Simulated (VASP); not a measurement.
Write the native input for VASP 6.6.1 that does the following.

* Task: single point
* Functional: PBE
* Potentials or basis: VASP PAW PBE potentials, release 64 (Cd, Ge_d, Hg)
* Cutoff: 520 eV
* k mesh: 12 × 12 × 6
* Occupations: gaussian, width 0.1 eV
* Spin: no spin polarisation
* Dipole correction: no
* Further INCAR settings: ALGO = Fast; EDIFF = 1e-07; NBANDS = 47

The structure of Cd3HgGe2 lies in POSCAR:

```
Cd3HgGe2
1.0
    5.1216306510      0.0000000000      0.0000000000
   -2.5608153255      4.4354622526      0.0000000000
    0.0000000000      0.0000000000      6.1074161365
Cd Ge Hg
3 2 1
Direct
    0.3333333333      0.6666666667      0.3976564433
    0.6666666667      0.3333333333      0.6023435567
    0.0000000000      0.0000000000      0.5000000000
    0.3333333333      0.6666666667      0.9144297557
    0.6666666667      0.3333333333      0.0855702443
    0.0000000000      0.0000000000      0.0000000000
```

The cell was generated, and may not be a known phase.

The input as run:

INCAR

```
SYSTEM = Cd3HgGe2
PREC = Accurate
ENCUT = 520
EDIFF = 1E-7
ISMEAR = 0
SIGMA = 0.1
LREAL = .FALSE.
LASPH = .TRUE.
NELM = 60
ALGO = Fast
ISIF = 2
LWAVE = .FALSE.
LCHARG = .FALSE.
GGA = PE
NBANDS = 47
```

KPOINTS

```
Automatic mesh
0
G
  12 12 6
  0 0 0
```

Potentials or basis: VASP PAW PBE potentials, release 64 (Cd, Ge_d, Hg).

Launch:

```sh
$ cat potpaw_PBE.64/Cd/POTCAR potpaw_PBE.64/Ge_d/POTCAR potpaw_PBE.64/Hg/POTCAR > POTCAR
$ mpirun -np 1 vasp_std > vasp.out
```

It gave:

The pressure is 0.2 GPa and the largest force is 0.007 eV/Å. The band gap on the k mesh is zero (bands 38 and 39 overlap by 1.64 eV).

Caveat: spin-orbit coupling is left out, which moves the levels of the heavy elements.

Run time: 5.3 min on 1 thread of Intel(R) Xeon(R) 6975P-C (Granite Rapids), with other jobs on the host, peak memory 0.67 GiB.
